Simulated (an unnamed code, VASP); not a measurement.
## PtSe2: VASP beside the unnamed code

INCAR

```
SYSTEM = PtSe2
PREC = Accurate
ENCUT = 520
EDIFF = 1E-6
ISMEAR = -1
SIGMA = 0.02
LREAL = .False.
LASPH = .True.
NELM = 100
ALGO = Normal
ISIF = 2
LWAVE = .False.
LCHARG = .False.
LDIPOL = .True.
IDIPOL = 3
DIPOL = 0.5 0.5 0.299
GGA = PE
NBANDS = 18
```

KPOINTS

```
Automatic mesh
0
Gamma
  12 12 1
  0 0 0
```

POSCAR

```
PtSe2
1.0
    3.6287314212      0.0000000000      0.0000000000
   -1.8143657106      3.1425735943      0.0000000000
    0.0000000000      0.0000000000     30.0620632936
Pt Se
1 2
Direct
    0.0000000000      0.0000000000      0.2993806484
    0.3333333333      0.6666666667      0.3445809370
    0.6666666667      0.3333333333      0.2541803597
```

Input for the unnamed code:

```yaml
crystal:
  lattice:
    - [3.6287314212, 0.0, 0.0]
    - [-1.8143657106, 3.1425735943, 0.0]
    - [0.0, 0.0, 30.0620632936]
  atoms:
    - { symbol: Pt, position: [0.0, 0.0, 0.2993806484] }
    - { symbol: Se, position: [0.3333333333, 0.6666666667, 0.344580937] }
    - { symbol: Se, position: [0.6666666667, 0.3333333333, 0.2541803597] }
  periodic: [true, true, false]
kpoints:
  mp_grid: { grid: [12, 12, 1] }
  band_path:
    path:
      - [0.0, 0.0, 0.0]
      - [0.5, 0.0, 0.0]
      - [0.3333333333, 0.3333333333, 0.0]
      - [0.2, 0.0, 0.0]
      - [-0.083333, 0.0, 0.0]
      - [0.0, 0.229167, 0.0]
    npoints: 1
hamiltonian:
  xc: pbe
scf:
  occupations: { method: fermi_dirac, width: 0.02 }
  n_extra_bands: 4
output:
  forces: true
  stress: true
  eigenvalues: true
```

Change from the starting cell: hydrostatic strain -2.0%.

Alike in both runs: task single point; functional PBE; k mesh 12 × 12 × 1; occupations fermi-dirac, width 0.02 eV; no spin polarisation.

```csv
,VASP,unnamed code
version,VASP 6.6.1,unnamed code
potentials or method,"VASP PAW PBE potentials, release 64 (Pt, Se)","plane waves, PAW"
plane-wave cutoff (eV),520,420
valence electrons in the cell,22,50
```

The unnamed code gave:

* gap on the k mesh at the Fermi level (eV): 1.30
* rms of the force components (eV/Å): 0.101

Problem. Which values does VASP return?

Solution. gap on the k mesh at the Fermi level (eV): 1.29; rms of the force components (eV/Å): 0.101.

Atom by atom the forces differ by 0.000 eV/Å (rms over components). VASP's potentials hold 22 valence electrons a cell and the unnamed code's 50, so a difference there can come from the potentials and not from the codes.

Spin-orbit coupling is off throughout.

Cost of the runs:

|  | VASP | unnamed code |
| --- | --- | --- |
| wall time | not given | 4.9 s |
| run on | 1 core | 2 threads |
| processor | AMD EPYC 9R45 (Zen 5) | AMD EPYC 7R13 (Zen 3) |
| launch command | `mpirun -np 1 vasp_std > vasp.out` | `dft run input.yaml --threads 2 --pin off --max-ram 20275MiB --backend cpu --events-out ev --progress --plain --runs-dir out` |

Each time is that of a single run on a host shared with other jobs, which can slow it. A time includes anything else that the run computed. The unnamed code was a development build. These times show the scale of the cost.
